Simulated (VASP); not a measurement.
# CdSnO2 (P4/mmm) in VASP: notebook

CdSnO2 is run at these levels: PBE; tasks: single point.

The COD entry that gives the cell may itself be a prediction, so a difference from it is no test against experiment.

All numbers are computed with VASP 6.6.1; they aren't measurements. Logs are shortened: lines on timing, memory, paths and dates and some standing lists are left out, and cuts for length are marked.

**1. The cell of the first run**

It takes space group P4/mmm (No. 123, tetragonal). Conventional cell: a = 4.365 Å, b = 4.365 Å, c = 3.069 Å, α = 90.00°, β = 90.00°, γ = 90.00°. Within 3.5 Å of Cd (site symmetry 4/mmm) lie 8 O at 2.67 Å and 2 Cd at 3.07 Å and 8 Sn at 3.45 Å. Within 2.9 Å of Sn (site symmetry 4/mmm) lie 4 O at 2.18 Å. Within 2.9 Å of O (site symmetry mmm) lie 2 Sn at 2.18 Å and 4 Cd at 2.67 Å.

**2. Single point, PBE**

Input file INCAR:

```
SYSTEM = CdSnO2
PREC = Accurate
ENCUT = 600
EDIFF = 1E-6
ISMEAR = 0
SIGMA = 0.15
LREAL = .FALSE.
LASPH = .TRUE.
NELM = 120
ALGO = Normal
ISIF = 2
LWAVE = .FALSE.
LCHARG = .TRUE.
GGA = PE
LELF = .TRUE.
LVHAR = .TRUE.
NBANDS = 27
GGA_COMPAT = .FALSE.
```

Input file KPOINTS:

```
Automatic mesh
0
G
  3 3 4
  0 0 0
```

Input file POSCAR:

```
CdSnO2
1.0
    4.3654592852      0.0000000000      0.0000000000
    0.0000000000      4.3654592852      0.0000000000
    0.0000000000      0.0000000000      3.0690686848
Cd Sn O
1 1 2
Direct
    0.5000000000      0.5000000000      0.5000000000
    0.0000000000      0.0000000000      0.0000000000
    0.0000000000      0.5000000000      0.0000000000
    0.5000000000      0.0000000000      0.0000000000
```

Potentials or basis: VASP PAW PBE potentials, release 64 (Cd, Sn_d, O).

Command:

```sh
> cat potpaw_PBE.64/Cd/POTCAR potpaw_PBE.64/Sn_d/POTCAR potpaw_PBE.64/O/POTCAR > POTCAR
> mpirun -np 1 vasp_std > vasp.out
```

OUTCAR:

```text
SYSTEM = CdSnO2
   PREC = Accurate
   ENCUT = 600
   EDIFF = 1E-6
   ISMEAR = 0
   LREAL = .FALSE.
   LASPH = .TRUE.
   NELM = 120
   ISIF = 2
   GGA = PE

 ion  position               nearest neighbor table
   1  0.500  0.500  0.500-   3 2.67   4 2.67   3 2.67   4 2.67   4 2.67   4 2.67   3 2.67   3 2.67
                             2 3.45   2 3.45   2 3.45   2 3.45   2 3.45   2 3.45   2 3.45   2 3.45
   2  0.000  0.000  0.000-   3 2.18   4 2.18   3 2.18   4 2.18   1 3.45   1 3.45   1 3.45   1 3.45
                             1 3.45   1 3.45   1 3.45   1 3.45
   3  0.000  0.500  0.000-   2 2.18   2 2.18   1 2.67   1 2.67   1 2.67   1 2.67
   4  0.500  0.000  0.000-   2 2.18   2 2.18   1 2.67   1 2.67   1 2.67   1 2.67

  LATTYP: Found a simple tetragonal cell.
 ALAT       =     4.3654592852
 C/A-ratio  =     0.7030345456

  Lattice vectors:

 A1 = (   4.3654592852,   0.0000000000,   0.0000000000)
 A2 = (   0.0000000000,   4.3654592852,   0.0000000000)
 A3 = (   0.0000000000,   0.0000000000,   3.0690686848)

Analysis of symmetry for initial positions (statically):
=====================================================================
 Subroutine PRICEL returns:
 Original cell was already a primitive cell.

 Routine SETGRP: Setting up the symmetry group for a
 simple tetragonal supercell.

 Subroutine GETGRP returns: Found 16 space group operations
 (whereof 16 operations were pure point group operations)
 out of a pool of 16 trial point group operations.

The static configuration has the point symmetry D_4h.

Analysis of symmetry for dynamics (positions and initial velocities):
=====================================================================
 Subroutine PRICEL returns:
 Original cell was already a primitive cell.

 Routine SETGRP: Setting up the symmetry group for a
 simple tetragonal supercell.

 Subroutine GETGRP returns: Found 16 space group operations
 (whereof 16 operations were pure point group operations)
 out of a pool of 16 trial point group operations.

The dynamic configuration has the point symmetry D_4h.

 Subroutine INISYM returns: Found 16 space group operations
 (whereof 16 operations are pure point group operations),
 and found     1 'primitive' translations

----------------------------------------------------------------------------------------

                                     Primitive cell

  volume of cell :      58.4880

  direct lattice vectors                    reciprocal lattice vectors
     4.365459285  0.000000000  0.000000000     0.229070972  0.000000000  0.000000000
     0.000000000  4.365459285  0.000000000     0.000000000  0.229070972  0.000000000
     0.000000000  0.000000000  3.069068685     0.000000000  0.000000000  0.325831743

  length of vectors
     4.365459285  4.365459285  3.069068685     0.229070972  0.229070972  0.325831743

  position of ions in fractional coordinates (direct lattice)
     0.500000000  0.500000000  0.500000000
     0.000000000  0.000000000  0.000000000
     0.000000000  0.500000000  0.000000000
     0.500000000  0.000000000  0.000000000

  ion indices of the primitive-cell ions
   primitive index   ion index
                 1           1
                 2           2
                 3           3
                 4           4

----------------------------------------------------------------------------------------

 KPOINTS: Automatic mesh

Automatic generation of k-mesh.
 Grid dimensions read from file:
 generate k-points for:    3    3    4

 Generating k-lattice:

  Cartesian coordinates                     Fractional coordinates (reciprocal lattice)
     0.076356991  0.000000000  0.000000000     0.333333333  0.000000000  0.000000000
     0.000000000  0.076356991  0.000000000     0.000000000  0.333333333  0.000000000
     0.000000000  0.000000000  0.081457936     0.000000000  0.000000000  0.250000000

  Length of vectors
     0.076356991  0.076356991  0.081457936

  Shift w.r.t. Gamma in fractional coordinates (k-lattice)
     0.000000000  0.000000000  0.000000000

 Subroutine IBZKPT returns following result:
 ===========================================

 Found      9 irreducible k-points:

 Following reciprocal coordinates:
            Coordinates               Weight
  0.000000  0.000000  0.000000      1.000000
  0.333333  0.000000  0.000000      4.000000
  0.333333  0.333333  0.000000      4.000000
  0.000000  0.000000  0.250000      2.000000
  0.333333  0.000000  0.250000      8.000000
  0.333333  0.333333  0.250000      8.000000
  0.000000  0.000000  0.500000      1.000000
  0.333333  0.000000  0.500000      4.000000
  0.333333  0.333333  0.500000      4.000000
   k-points           NKPTS =      9   k-points in BZ     NKDIM =      9   number of bands    NBANDS=     27
   number of dos      NEDOS =    301   number of ions     NIONS =      4
   total plane-waves  NPLWV =  36288
   dimension x,y,z NGX =    36 NGY =   36 NGZ =   28
   dimension x,y,z NGXF=    72 NGYF=   72 NGZF=   56
   ions per type =               1   1   2
   NGX,Y,Z   is equivalent  to a cutoff of  13.71, 13.71, 15.17 a.u.
   NGXF,Y,Z  is equivalent  to a cutoff of  27.42, 27.42, 30.33 a.u.
 SYSTEM =  CdSnO2
   PREC   = accura    normal or accurate (medium, high low for compatibility)
   ISTART =      0    job   : 0-new  1-cont  2-samecut
   ICHARG =      2    charge: 1-file 2-atom 10-const
   ISPIN  =      1    spin polarized calculation?
   LNONCOLLINEAR =      F non collinear calculations
   LSORBIT =      F    spin-orbit coupling
   LASPH  =      T    aspherical Exc in radial PAW
   ENCUT  =  600.0 eV  44.10 Ry    6.64 a.u.   8.72  8.72  6.13*2*pi/ulx,y,z
   NELM   =    120;   NELMIN=  2; NELMDL= -5     # of ELM steps
   EDIFF  = 0.1E-05   stopping-criterion for ELM
   LREAL  =      F    real-space projection
[... 7 lines left out ...]
   TEBEG  =    0.0;   TEEND  =   0.0 temperature during run
   PSTRESS=    0.0 pullay stress
   NELECT =      38.0000    total number of electrons
   NUPDOWN=      -1.0000    fix difference up-down
   EMIN   =  10.00;   EMAX   =-10.00  energy-range for DOS
   EFERMI =   0.00;   METHOD = LEGACY
   ISMEAR =     0;   SIGMA  =   0.15  broadening in eV -4-tet -1-fermi 0-gaus
   EFERMI_NEDOS =   21; number of points for ismear=-14 and -15
   IALGO  =     38    algorithm
   IMIX   =      4    mixing-type and parameters
     AMIX     =   0.40;   BMIX     =  1.00
     AMIX_MAG =   1.60;   BMIX_MAG =  1.00
  volume/ion in A,a.u.               =      14.62        98.67
  Fermi-wavevector in a.u.,A,eV,Ry     =   1.417905  2.679452 27.353904  2.010455
  Thomas-Fermi vector in A             =   2.539086
   LORBIT       =      0    0 simple, 1 ext, 2 COOP (PROOUT), +10 PAW based schemes
   GGA     = PE    functional components
   LHFCALC =     F    Hartree Fock is set to
   AEXX    =    0.0000 exact exchange contribution
   IVDW    =     0    specifies the selected vdW correction
   LEPSILON=     F    determine dielectric tensor
   LRPA    =     F    only Hartree local field effects (RPA)
 non-spin polarized calculation
 Gauss-broadening in eV      SIGMA  =   0.15
  energy-cutoff  :      600.00
  volume of cell :       58.49
 maximum number of plane-waves:      1964
 NGX is ok and might be reduce to    36
   NGX = 17   NGY = 17   NGZ = 13

 number of electron      37.9999989 magnetization

 Free energy of the ion-electron system (eV)
  ---------------------------------------------------
  ext. energy  EPLUGINS =         0.00000000
  ---------------------------------------------------
  free energy    TOTEN  =       -17.56637766 eV

  energy without entropy =      -17.55583760  energy(sigma->0) =      -17.56110763

 E-fermi :   5.6873     XC(G=0): -11.2547

 val. band max:        5.6026681399   @ k =   0.3333   0.0000   0.5000
 cond. band min:       5.8858209574   @ k =   0.0000   0.0000   0.2500
 fundamental gap:      0.2831528175
 Fermi energy:         5.6872872930

 k-point     1 :       0.0000    0.0000    0.0000
  band No.  band energies     occupation
      1     -15.7683      2.00000
      2     -15.5610      2.00000
      3     -15.2404      2.00000
      4     -15.1326      2.00000
      5     -15.1326      2.00000
      6     -12.9031      2.00000
[... 19 lines left out ...]
     26      16.8645      0.00000
     27      16.8651      0.00000

 k-point     2 :       0.3333    0.0000    0.0000
  band No.  band energies     occupation
      1     -15.6814      2.00000
      2     -15.4421      2.00000
      3     -15.2470      2.00000
      4     -15.1374      2.00000
      5     -15.1324      2.00000
      6     -12.6975      2.00000
[... 19 lines left out ...]
     26      17.2544      0.00000
     27      18.4812      0.00000

 k-point     3 :       0.3333    0.3333    0.0000
  band No.  band energies     occupation
      1     -15.4771      2.00000
      2     -15.4304      2.00000
      3     -15.2555      2.00000
      4     -15.1374      2.00000
      5     -15.1373      2.00000
      6     -12.5830      2.00000
[... 19 lines left out ...]
     26      17.0158      0.00000
     27      17.7264      0.00000

 k-point     4 :       0.0000    0.0000    0.2500
  band No.  band energies     occupation
      1     -15.7427      2.00000
      2     -15.4305      2.00000
      3     -15.2333      2.00000
      4     -15.1917      2.00000
      5     -15.1917      2.00000
      6     -12.6180      2.00000
[... 19 lines left out ...]
     26      16.5661      0.00000
     27      16.5661      0.00000

 k-point     5 :       0.3333    0.0000    0.2500
  band No.  band energies     occupation
      1     -15.6485      2.00000
      2     -15.3139      2.00000
      3     -15.2403      2.00000
      4     -15.1989      2.00000
      5     -15.1917      2.00000
      6     -12.4764      2.00000
[... 19 lines left out ...]
     26      14.3986      0.00000
     27      18.0322      0.00000

 k-point     6 :       0.3333    0.3333    0.2500
  band No.  band energies     occupation
      1     -15.4640      2.00000
      2     -15.2797      2.00000
      3     -15.2479      2.00000
      4     -15.1986      2.00000
      5     -15.1983      2.00000
      6     -12.4122      2.00000
[... 19 lines left out ...]
     26      15.3013      0.00000
     27      17.9295      0.00000

 k-point     7 :       0.0000    0.0000    0.5000
  band No.  band energies     occupation
      1     -15.7173      2.00000
      2     -15.3005      2.00000
      3     -15.2499      2.00000
      4     -15.2499      2.00000
      5     -15.2263      2.00000
      6     -12.3027      2.00000
[... 19 lines left out ...]
     26      16.1890      0.00000
     27      17.2546      0.00000

 k-point     8 :       0.3333    0.0000    0.5000
  band No.  band energies     occupation
      1     -15.6218      2.00000
      2     -15.2590      2.00000
      3     -15.2501      2.00000
      4     -15.2335      2.00000
      5     -15.1802      2.00000
      6     -12.2392      2.00000
[... 19 lines left out ...]
     26      14.6641      0.00000
     27      15.1504      0.00000

 k-point     9 :       0.3333    0.3333    0.5000
  band No.  band energies     occupation
      1     -15.4508      2.00000
      2     -15.2586      2.00000
      3     -15.2580      2.00000
      4     -15.2402      2.00000
      5     -15.1284      2.00000
      6     -12.2326      2.00000
[... 19 lines left out ...]
     26      13.5618      0.00000
     27      17.3921      0.00000

------------------------ aborting loop because EDIFF is reached ----------------------------------------

  FORCE on cell =-STRESS in cart. coord.  units (eV):
  Direction    XX          YY          ZZ          XY          YZ          ZX
  --------------------------------------------------------------------------------------
  -------------------------------------------------------------------------------------
  Total        0.2158909      0.2158909     -0.0945571      0.0000000     -0.0000000      0.0000000
  in kB        5.9139612      5.9139612     -2.5902306      0.0000000     -0.0000000      0.0000000
  external PRESSURE =       3.0792306 kB  Pullay stress =       0.0000000 kB

 VOLUME and BASIS-vectors are now :
 -----------------------------------------------------------------------------
  energy-cutoff  :      600.00
  volume of cell :       58.49
      direct lattice vectors                 reciprocal lattice vectors
     4.365459285  0.000000000  0.000000000     0.229070972  0.000000000  0.000000000
     0.000000000  4.365459285  0.000000000     0.000000000  0.229070972  0.000000000
     0.000000000  0.000000000  3.069068685     0.000000000  0.000000000  0.325831743

 POSITION                                       TOTAL-FORCE (eV/Angst)
 -----------------------------------------------------------------------------------
      2.18273      2.18273      1.53453         0.000000      0.000000      0.000000
      0.00000      0.00000      0.00000         0.000000      0.000000      0.000000
      0.00000      2.18273      0.00000         0.000000      0.000000      0.000000
      2.18273      0.00000      0.00000         0.000000      0.000000      0.000000
 -----------------------------------------------------------------------------------
    total drift:                                0.000000      0.000000     -0.000000

  FREE ENERGIE OF THE ION-ELECTRON SYSTEM (eV)
  ---------------------------------------------------
  free  energy   TOTEN  =       -17.5663776621 eV

  energy  without entropy=      -17.5558376014  energy(sigma->0) =      -17.56110763
```

Run time: 10 s. Hardware: 1 thread of Intel Xeon Platinum 8559C (Emerald Rapids), shared host; peak memory 0.19 GiB.

What came out:

```
Free energy            : -17.5664 eV
Pressure               : 0.3 GPa
Band gap on the k mesh : zero (band 19 reaches 5.60 eV, above the bottom of band 20 at 4.34 eV)
```

Stress tensor (GPa, compression positive):
```
 0.59  0.00  0.00
 0.00  0.59  0.00
 0.00  0.00 -0.26
```

Levels at points of the mesh, in eV from the Fermi level:
| k point | band 17 | band 18 | band 19 | band 20 | band 21 | band 22 |
| --- | --- | --- | --- | --- | --- | --- |
| (0.00, 0.00, 0.00) | -3.25 | -2.54 | -1.82 | -1.35 | 5.97 | 5.97 |
| (0.00, 0.00, 0.50) | -2.35 | -2.35 | -1.62 | 0.80 | 2.65 | 4.01 |

Caveat: the k points lie up to 0.51 Å⁻¹ apart; spin-orbit coupling is left out, which moves the levels of the heavy elements.

**3. Single point, PBE**

This run uses another cell than the first one, of 14.02 Å³/atom, 0.959 times its volume.

Input file INCAR:

```
SYSTEM = CdSnO2
ALGO     = Normal         ! electronic algorithm
EDIFF    = 1E-6           ! SCF threshold, eV
ENCUT    = 600            ! plane-wave cutoff, eV
GGA      = PE             ! functional
GGA_COMPAT= .FALSE.      
ISIF     = 2              ! what is computed and relaxed
ISMEAR   = 0              ! smearing method
LASPH    = .TRUE.         ! aspherical terms in the spheres
LCHARG   = .FALSE.        ! write CHGCAR
LREAL    = .FALSE.        ! projectors in reciprocal space
LWAVE    = .FALSE.        ! write WAVECAR
NBANDS   = 27             ! bands
NELM     = 120            ! most SCF steps
PREC     = Accurate       ! precision mode
SIGMA    = 0.15           ! smearing width, eV
```

Input file KPOINTS:

```
k-points
0
G
  5 5 2
  0 0 0
```

Input file POSCAR:

```
CdSnO2
1.0
    3.0220052333      0.0000000000      0.0000000000
    0.0000000000      3.0220052333      0.0000000000
    0.0000000000      0.0000000000      6.1387902576
Cd Sn O
1 1 2
Direct
    0.0000000000      0.0000000000      0.0000000000
    0.0000000000      0.0000000000      0.5000000000
    0.5000000000      0.5000000000      0.2352874993
    0.5000000000      0.5000000000      0.7647125007
```

Potentials or basis: VASP PAW PBE potentials, release 64 (Cd, Sn_d, O).

Command:

```sh
> cat potpaw_PBE.64/Cd/POTCAR potpaw_PBE.64/Sn_d/POTCAR potpaw_PBE.64/O/POTCAR > POTCAR
> mpirun -np 1 vasp_std > vasp.out
```

It took 9.4 s on 1 thread of Intel Xeon Platinum 8559C (Emerald Rapids), shared host; peak memory 0.18 GiB.

It converged, with:

```yaml
Free_energy: -16.6153 eV
Pressure: 0.5 GPa
Largest_force: 0.025 eV/Å
Band_gap_on_the_k_mesh: zero (band 19 reaches 5.73 eV, above the bottom of band 20 at 4.89 eV)
```

Forces in eV/Å, atoms in the order of the input:
```
Cd   0.000  0.000  0.000
Sn   0.000  0.000  0.000
O    0.000  0.000  0.025
O    0.000  0.000 -0.025
```

Stress tensor (GPa, compression positive):
```
0.68 0.00 0.00
0.00 0.68 0.00
0.00 0.00 0.13
```

Levels at points of the mesh, in eV from the Fermi level:
```csv
k point,band 17,band 18,band 19,band 20,band 21,band 22
"(0.00, 0.00, 0.00)",-2.08,-1.24,-1.24,0.95,2.51,8.11
"(0.00, 0.00, 0.50)",-1.57,-1.57,-0.98,-0.94,5.69,5.99
```

Caveat: the k points lie up to 0.51 Å⁻¹ apart; spin-orbit coupling is left out, which moves the levels of the heavy elements.

(Part 1 of 2 ends here.)
